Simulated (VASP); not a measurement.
Runs of VASP 6.6.1 on BN. The structure is that of space group F-43m (No. 216), or close to it. The cells are those of the table. 

| task | cell | cutoff (eV) | smearing | gap on the mesh (eV) | pressure (GPa) |
| --- | --- | --- | --- | --- | --- |
| relaxation of the atoms | atoms relaxed from a = 2.568 Å, angles 60.5°, 2 atoms | 520 | gaussian 0.02 eV | 4.55 | -6.2 |
| relaxation of the atoms | atoms relaxed from a = 2.561 Å, angles 60.7°, 2 atoms | 520 | gaussian 0.02 eV | 4.53 | -4.5 |
| single point | a = 2.609 Å, angles 59.5°, 2 atoms | 600 | gaussian 0.02 eV | 4.54 | -14.2 |
| single point | a = 2.568 Å, angles 60.5°, 2 atoms | 600 | gaussian 0.01 eV | 4.55 | (a) |

Alike in all rows: level PBE; potentials or basis VASP PAW PBE potentials, release 64 (B, N); no spin polarisation; k mesh 9 × 9 × 9.

**Question.** Fill in the values left out.

**Answer.** (a) -6.4.

Caveats: the cell stands under tension (at least some runs).

A k mesh can miss the band edges.

Wall time of the runs with 2 atoms in the input: PBE relaxation (2 runs), 11 to 14 s each; PBE single point (2 runs), 7.6 to 20 s each. They ran on one MPI rank of various Intel Xeon processors. This isn't a like-for-like benchmark. The hosts were shared with other jobs, which can slow a run.
